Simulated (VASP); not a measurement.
# TiS2 in VASP: single point with revPBE+D3(BJ)

Aim: the single point of TiS2 with revPBE+D3(BJ).

Program: VASP 6.6.1. These are calculated values, not measurements. Logs are shortened: lines on timing, memory, paths and dates and some standing lists are left out, and cuts for length are marked.

## (1) The cell of the first run

The cell holds a slab with vacuum, 3 atoms: a = 3.321 Å, b = 3.321 Å, c = 25.660 Å, α = 90.00°, β = 90.00°, γ = 120.00°.

## (2) Single point, revPBE+D3(BJ)

File INCAR:

```
SYSTEM = TiS2
PREC = Accurate ; ENCUT = 400
EDIFF = 1E-6 ; ISMEAR = 0
SIGMA = 0.04 ; LREAL = .False.
LASPH = .True. ; NELM = 120
ALGO = Normal ; ISIF = 2
LWAVE = .False. ; LCHARG = .False.
LDIPOL = .True. ; IDIPOL = 3
DIPOL = 0.5 0.5 0.365 ; GGA = RE
IVDW = 12 ; NBANDS = 19
GGA_COMPAT = .False. ; NELMDL = -8
```

File KPOINTS:

```
Automatic mesh
0
Gamma
  12 12 1
  0 0 0
```

File POSCAR:

```
TiS2
1.0
    3.3211075599      0.0000000000      0.0000000000
   -1.6605537799      2.8761635156      0.0000000000
    0.0000000000      0.0000000000     25.6600000000
S Ti
2 1
Direct
    0.3333333333      0.6666666667      0.3083460559
    0.6666666667      0.3333333333      0.4212361392
    0.0000000000      0.0000000000      0.3648842451
```

Potentials or basis: VASP PAW PBE potentials, release 64 (S, Ti_sv).

On the command line:

```sh
$ cat potpaw_PBE.64/S/POTCAR potpaw_PBE.64/Ti_sv/POTCAR > POTCAR
$ mpirun -np 1 vasp_std > vasp.out
```

OUTCAR:

```text
SYSTEM = TiS2
   PREC = Accurate
   ENCUT = 400
   EDIFF = 1E-6
   ISMEAR = 0
   LREAL = .False.
   LASPH = .True.
   NELM = 120
   ISIF = 2
   GGA = RE
   IVDW = 12
   NELMDL = -8
 IVDW          = 12

 ion  position               nearest neighbor table
   1  0.333  0.667  0.308-   3 2.40   3 2.40   3 2.40
   2  0.667  0.333  0.421-   3 2.40   3 2.40   3 2.40
   3  0.000  0.000  0.365-   2 2.40   2 2.40   2 2.40   1 2.40   1 2.40   1 2.40

  LATTYP: Found a hexagonal cell.
 ALAT       =     3.3211075599
 C/A-ratio  =     7.7263381379

  Lattice vectors:

 A1 = (   3.3211075599,   0.0000000000,   0.0000000000)
 A2 = (  -1.6605537799,   2.8761635156,   0.0000000000)
 A3 = (   0.0000000000,   0.0000000000,  25.6600000000)

Analysis of symmetry for initial positions (statically):
=====================================================================
 Subroutine PRICEL returns:
 Original cell was already a primitive cell.

 Routine SETGRP: Setting up the symmetry group for a
 hexagonal supercell.

 Subroutine GETGRP returns: Found  6 space group operations
 (whereof  6 operations were pure point group operations)
 out of a pool of 24 trial point group operations.

The static configuration has the point symmetry C_3v.

Analysis of symmetry for dynamics (positions and initial velocities):
=====================================================================
 Subroutine PRICEL returns:
 Original cell was already a primitive cell.

 Routine SETGRP: Setting up the symmetry group for a
 hexagonal supercell.

 Subroutine GETGRP returns: Found  6 space group operations
 (whereof  6 operations were pure point group operations)
 out of a pool of 24 trial point group operations.

The dynamic configuration has the point symmetry C_3v.

 Subroutine INISYM returns: Found  6 space group operations
 (whereof  6 operations are pure point group operations),
 and found     1 'primitive' translations

----------------------------------------------------------------------------------------

                                     Primitive cell

  volume of cell :     245.1056

  direct lattice vectors                    reciprocal lattice vectors
     3.321107560  0.000000000  0.000000000     0.301104370  0.173842689  0.000000000
    -1.660553780  2.876163516  0.000000000     0.000000000  0.347685378  0.000000000
     0.000000000  0.000000000 25.660000000     0.000000000  0.000000000  0.038971161

  length of vectors
     3.321107560  3.321107560 25.660000000     0.347685378  0.347685378  0.038971161

  position of ions in fractional coordinates (direct lattice)
     0.333333333  0.666666667  0.308346056
     0.666666667  0.333333333  0.421236139
     0.000000000  0.000000000  0.364884245

  ion indices of the primitive-cell ions
   primitive index   ion index
                 1           1
                 2           2
                 3           3

----------------------------------------------------------------------------------------

 KPOINTS: Automatic mesh

Automatic generation of k-mesh.
 Grid dimensions read from file:
 generate k-points for:   12   12    1

 Generating k-lattice:

  Cartesian coordinates                     Fractional coordinates (reciprocal lattice)
     0.025092031  0.014486891  0.000000000     0.083333333  0.000000000  0.000000000
     0.000000000  0.028973782  0.000000000     0.000000000  0.083333333  0.000000000
     0.000000000  0.000000000  0.038971161     0.000000000  0.000000000  1.000000000

  Length of vectors
     0.028973782  0.028973782  0.038971161

  Shift w.r.t. Gamma in fractional coordinates (k-lattice)
     0.000000000  0.000000000  0.000000000

 Subroutine IBZKPT returns following result:
 ===========================================

 Found     19 irreducible k-points:

 Following reciprocal coordinates:
            Coordinates               Weight
  0.000000  0.000000  0.000000      1.000000
  0.083333  0.000000  0.000000      6.000000
  0.166667  0.000000  0.000000      6.000000
  0.250000  0.000000  0.000000      6.000000
  0.333333  0.000000  0.000000      6.000000
  0.416667  0.000000  0.000000      6.000000
[... 11 lines left out ...]
  0.333333  0.250000  0.000000     12.000000
  0.333333  0.333333  0.000000      2.000000
   k-points           NKPTS =     19   k-points in BZ     NKDIM =     19   number of bands    NBANDS=     19
   number of dos      NEDOS =    301   number of ions     NIONS =      3
   total plane-waves  NPLWV =  96768
   dimension x,y,z NGX =    24 NGY =   24 NGZ =  168
   dimension x,y,z NGXF=    48 NGYF=   48 NGZF=  336
   ions per type =               2   1
   NGX,Y,Z   is equivalent  to a cutoff of  12.01, 12.01, 10.88 a.u.
   NGXF,Y,Z  is equivalent  to a cutoff of  24.03, 24.03, 21.77 a.u.
 SYSTEM =  TiS2
   PREC   = accura    normal or accurate (medium, high low for compatibility)
   ISTART =      0    job   : 0-new  1-cont  2-samecut
   ICHARG =      2    charge: 1-file 2-atom 10-const
   ISPIN  =      1    spin polarized calculation?
   LNONCOLLINEAR =      F non collinear calculations
   LSORBIT =      F    spin-orbit coupling
   LASPH  =      T    aspherical Exc in radial PAW
   ENCUT  =  400.0 eV  29.40 Ry    5.42 a.u.   5.42  5.42 41.84*2*pi/ulx,y,z
   NELM   =    120;   NELMIN=  2; NELMDL= -8     # of ELM steps
   EDIFF  = 0.1E-05   stopping-criterion for ELM
   LREAL  =      F    real-space projection
   EDIFFG = 0.1E-04   stopping-criterion for IOM
   NSW    =      0    number of steps for IOM
   IBRION =     -1    ionic relax: 0-MD 1-quasi-New 2-CG
   NFREE  =      0    steps in history (QN), initial steepest desc. (CG)
   ISIF   =      2    stress and relaxation
   ISYM   =      2    0-nonsym 1-usesym 2-fastsym
   POTIM  = 0.5000    time-step for ionic-motion
   TEBEG  =    0.0;   TEEND  =   0.0 temperature during run
   PSTRESS=    0.0 pullay stress
   NELECT =      24.0000    total number of electrons
   NUPDOWN=      -1.0000    fix difference up-down
   EMIN   =  10.00;   EMAX   =-10.00  energy-range for DOS
   EFERMI =   0.00;   METHOD = LEGACY
   ISMEAR =     0;   SIGMA  =   0.04  broadening in eV -4-tet -1-fermi 0-gaus
   EFERMI_NEDOS =   21; number of points for ismear=-14 and -15
   IALGO  =     38    algorithm
   IMIX   =      4    mixing-type and parameters
     AMIX     =   0.40;   BMIX     =  1.00
     AMIX_MAG =   1.60;   BMIX_MAG =  1.00
  volume/ion in A,a.u.               =      81.70       551.35
  Fermi-wavevector in a.u.,A,eV,Ry     =   0.754561  1.425913  7.746639  0.569362
  Thomas-Fermi vector in A             =   1.852256
   LORBIT       =      0    0 simple, 1 ext, 2 COOP (PROOUT), +10 PAW based schemes
   GGA     = RE    functional components
   LHFCALC =     F    Hartree Fock is set to
   AEXX    =    0.0000 exact exchange contribution
   IVDW    =    12    specifies the selected vdW correction
   LEPSILON=     F    determine dielectric tensor
   LRPA    =     F    only Hartree local field effects (RPA)
 non-spin polarized calculation
 Gauss-broadening in eV      SIGMA  =   0.04
  energy-cutoff  :      400.00
  volume of cell :      245.11
 maximum number of plane-waves:      4519
 NGX is ok and might be reduce to    24
   NGX = 11   NGY = 11   NGZ = 83

 dipolmoment           0.000000      0.000000      0.000356 electrons x Angstroem

 number of electron      23.9999998 magnetization

 dipolmoment           0.000000      0.000000     -0.000665 electrons x Angstroem

 Free energy of the ion-electron system (eV)
  ---------------------------------------------------
  ext. energy  EPLUGINS =         0.00000000
  ---------------------------------------------------
  free energy    TOTEN  =       -19.03358587 eV

  energy without entropy =      -19.03289805  energy(sigma->0) =      -19.03324196

 E-fermi :  -3.0197     XC(G=0):  -2.7200

 val. band max:       -3.0251188252   @ k =   0.5000   0.0000   0.0000
 cond. band min:      -2.9719900421   @ k =   0.4167   0.0000   0.0000
 fundamental gap:      0.0531287831
 Fermi energy:        -3.0197455839

 k-point     1 :       0.0000    0.0000    0.0000
  band No.  band energies     occupation
      1     -60.6469      2.00000
      2     -36.8412      2.00000
      3     -36.7770      2.00000
      4     -36.7770      2.00000
      5     -16.7455      2.00000
      6     -15.5577      2.00000
[... 11 lines left out ...]
     18       2.0878      0.00000
     19       2.2289      0.00000

 k-point     2 :       0.0833    0.0000    0.0000
  band No.  band energies     occupation
      1     -60.6458      2.00000
      2     -36.8390      2.00000
      3     -36.7884      2.00000
      4     -36.7796      2.00000
      5     -16.6572      2.00000
      6     -15.5238      2.00000
[... 11 lines left out ...]
     18       2.2306      0.00000
     19       2.3600      0.00000

 k-point     3 :       0.1667    0.0000    0.0000
  band No.  band energies     occupation
      1     -60.6426      2.00000
      2     -36.8328      2.00000
      3     -36.8192      2.00000
      4     -36.7866      2.00000
      5     -16.4044      2.00000
      6     -15.4288      2.00000
[... 11 lines left out ...]
     18       2.6154      0.00000
     19       2.7384      0.00000

 k-point     4 :       0.2500    0.0000    0.0000
  band No.  band energies     occupation
      1     -60.6383      2.00000
      2     -36.8614      2.00000
      3     -36.8239      2.00000
      4     -36.7961      2.00000
      5     -16.0266      2.00000
      6     -15.2912      2.00000
[... 297 lines left out ...]
     18       4.5158      0.00000
     19       4.7339      0.00000

 k-point    18 :       0.3333    0.2500    0.0000
  band No.  band energies     occupation
      1     -60.6282      2.00000
      2     -36.9134      2.00000
      3     -36.8649      2.00000
      4     -36.8037      2.00000
      5     -14.9513      2.00000
      6     -14.8886      2.00000
[... 11 lines left out ...]
     18       4.6483      0.00000
     19       4.8783      0.00000

 k-point    19 :       0.3333    0.3333    0.0000
  band No.  band energies     occupation
      1     -60.6277      2.00000
      2     -36.8927      2.00000
      3     -36.8925      2.00000
      4     -36.8026      2.00000
      5     -14.8801      2.00000
      6     -14.8651      2.00000
[... 11 lines left out ...]
     18       4.6962      0.00000
     19       5.3614      0.00000

------------------------ aborting loop because EDIFF is reached ----------------------------------------

 vacuum level on the upper side and lower side of the slab       (xc-potential included)        -0.014        -0.002

 Edisp (eV)   -1.73823

 E8    (eV) :    -1.2216

  FORCE on cell =-STRESS in cart. coord.  units (eV):
  Direction    XX          YY          ZZ          XY          YZ          ZX
  --------------------------------------------------------------------------------------
  -------------------------------------------------------------------------------------
  Total       0.61119     0.61119     0.12661     0.00000     0.00000     0.00000
  in kB       3.99517     3.99517     0.82759     0.00000     0.00000     0.00000
  external pressure =        2.94 kB  Pullay stress =        0.00 kB

 VOLUME and BASIS-vectors are now :
 -----------------------------------------------------------------------------
  energy-cutoff  :      400.00
  volume of cell :      245.11
      direct lattice vectors                 reciprocal lattice vectors
     3.321107560  0.000000000  0.000000000     0.301104370  0.173842689  0.000000000
    -1.660553780  2.876163516  0.000000000     0.000000000  0.347685378  0.000000000
     0.000000000  0.000000000 25.660000000     0.000000000  0.000000000  0.038971161

 POSITION                                       TOTAL-FORCE (eV/Angst)
 -----------------------------------------------------------------------------------
     -0.00000      1.91744      7.91216        -0.000000      0.000000     -0.061493
      1.66055      0.95872     10.80892         0.000000     -0.000000      0.101060
      0.00000      0.00000      9.36293         0.000000      0.000000     -0.039567
 -----------------------------------------------------------------------------------
    total drift:                                0.000000      0.000000     -0.000024

  FREE ENERGIE OF THE ION-ELECTRON SYSTEM (eV)
  ---------------------------------------------------
  free  energy   TOTEN  =       -20.7718181572 eV

  energy  without entropy=      -20.7711303367  energy(sigma->0) =      -20.77147425

 vacuum level on the upper side and lower side of the slab         2.578         2.590
```

Run time: 3.7 min. Hardware: 1 thread of Intel Xeon 8259CL, shared host; peak memory 0.32 GiB.

Results:

| Quantity | Value |
| --- | --- |
| Free energy | -20.7718 eV |
| Largest force | 0.101 eV/Å |
| Band gap on the k mesh | zero (bands 12 and 13 overlap by 0.23 eV) |
| Dispersion energy per atom | -0.579 eV |

Forces on the atoms (eV/Å):
```
S    0.000  0.000 -0.061
S    0.000  0.000  0.101
Ti   0.000  0.000 -0.040
```

Caveat: the PAW data sets were made with another functional, which shifts forces and pressure a little.
